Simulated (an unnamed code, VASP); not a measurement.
## Be3CdO4: VASP beside the unnamed code

```
Be Cd O
1.0
     4.57589    0.00000    0.00000
    -2.28795    3.96284    0.00000
     0.00000    0.00000    8.77535
Be Cd O
6 2 8
Cartesian
  0.0000 0.0000 0.0000
  2.2879 1.3209 8.1736
  0.0000 2.6419 0.6017
  0.0000 0.0000 4.3877
  0.0000 2.6419 3.7860
  2.2879 1.3209 4.9894
  0.0000 2.6419 6.5815
  2.2879 1.3209 2.1938
  1.5225 2.6370 0.0000
  -0.7655 1.3258 0.0000
  1.5309 0.0000 0.0000
  1.5225 2.6370 4.3877
  -0.7655 1.3258 4.3877
  1.5309 0.0000 4.3877
  2.2879 1.3209 6.5815
  0.0000 2.6419 2.1938
```

Alike in both runs: functional PBE; k mesh 3 × 3 × 2; occupations gaussian, width 0.15 eV; no spin polarisation.

The unnamed code relaxed the structure, and its values are those at the end. VASP's run is a single point on that final structure, the one shown.

|  | VASP | unnamed code |
| --- | --- | --- |
| version | VASP 6.6.1 | unnamed code |
| potentials or method | VASP PAW PBE potentials, release 64 (Be, Cd, O) | scalar-relativistic, plane waves, PAW |
| plane-wave cutoff (eV) | 520 | 420 |
| valence electrons in the cell | 84 | 100 |

The unnamed code gave:

- gap on the k mesh at the Fermi level (eV): 0.55
- least direct gap on the mesh (eV): 0.55
- pressure (GPa): 0.1
- rms of the force components (eV/Å): 0.019

Q: What did VASP give for the same quantities?

A: gap on the k mesh at the Fermi level (eV): 0.53; least direct gap on the mesh (eV): 0.53; pressure (GPa): 0.5; rms of the force components (eV/Å): 0.020.

With one functional, cell and mesh, what is left measures potentials, basis and numerics. VASP's potentials hold 84 valence electrons a cell and the unnamed code's 100, so a difference there can come from the potentials and not from the codes.

The k mesh is coarse, so the values compare programs but aren't converged.

How long it took:

- unnamed code: 16 s of wall time on 1 thread of an Intel Xeon 6975P-C (Granite Rapids), started by `dft run input.yaml --threads 1 --pin off --max-ram 2560MiB --backend cpu --events-out ev --progress --plain --runs-dir out`.

Each run was timed once on a shared host, so it is rough. The unnamed code's time covers its whole relaxation, of 5 steps. The unnamed code was a development build.
